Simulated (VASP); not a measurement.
Write the native input for VASP 6.6.1 that does the following.

| Quantity | Value |
| --- | --- |
| Task | relaxation of cell and atoms |
| Functional | PBE |
| Potentials or basis | VASP PAW PBE potentials, release 64 (Ca_sv, H) |
| Cutoff | 600 eV |
| k mesh | 6 × 6 × 4 |
| Occupations | gaussian, width 0.1 eV |
| Spin | no spin polarisation |
| Dipole correction | no |
| Further INCAR settings | ALGO = Normal; EDIFF = 1e-07; IBRION = 2; EDIFFG = -0.015; NSW = 100; ISIF = 3 |

The structure of Ca2H3 lies in POSCAR:

```
Ca2H3
1.0
    3.7417576388      0.0279518614     -0.0728584137
   -1.8466717974      3.2881816771      0.0656323401
   -0.1130859310      0.0523392728      5.8410302359
Ca H
2 3
Direct
    0.3284126108      0.7011724486      0.2716529651
    0.6208236124      0.3064009171      0.7443008192
    1.0518408316      0.0189863297     -0.0152399947
    0.3412792230      0.6726990955      0.6721433518
    0.6576437222      0.3007412092      0.3271428586
```

These files were run (other wordings do the same):

INCAR

```
PREC = Accurate
ENCUT = 600
EDIFF = 1E-7
ISMEAR = 0
SIGMA = 0.1
LREAL = False
LASPH = True
NELM = 80
ALGO = Normal
ISIF = 3
LWAVE = False
LCHARG = False
GGA = PE
IBRION = 2
NSW = 100
EDIFFG = -0.015
```

KPOINTS

```
regular mesh
0
Gamma
  6 6 4
```

Potentials or basis: VASP PAW PBE potentials, release 64 (Ca_sv, H).

Launch:

```sh
$ cat potpaw_PBE.64/Ca_sv/POTCAR potpaw_PBE.64/H/POTCAR > POTCAR
$ mpirun -np 1 vasp_std > vasp.out
```

Results of the run:

| Quantity | Value |
| --- | --- |
| Relaxed volume | 14.52 Å³/atom |
| Relaxed cell | a = 3.781 Å, b = 3.779 Å, c = 5.866 Å, α = 89.99°, β = 90.02°, γ = 119.97° |
| Space group after relaxing (to 0.1 Å) | P-3m1 (No. 164) |
| Energy gained by relaxing | 48.3 meV/atom |
| Ionic steps | 15 |
| Pressure after relaxing | 0.0 GPa |
| Largest force after relaxing | 0.011 eV/Å |
| Band gap on the k mesh | zero (an odd number of electrons rules out a gap without spin polarisation) |

Caveat: an odd number of electrons without spin polarisation forces a metal; a magnetic or distorted state may lie lower.

Run time: 6.1 min on 1 thread of AMD EPYC 9R45 96-Core Processor (Zen 5) (shared host), peak memory 0.25 GiB.
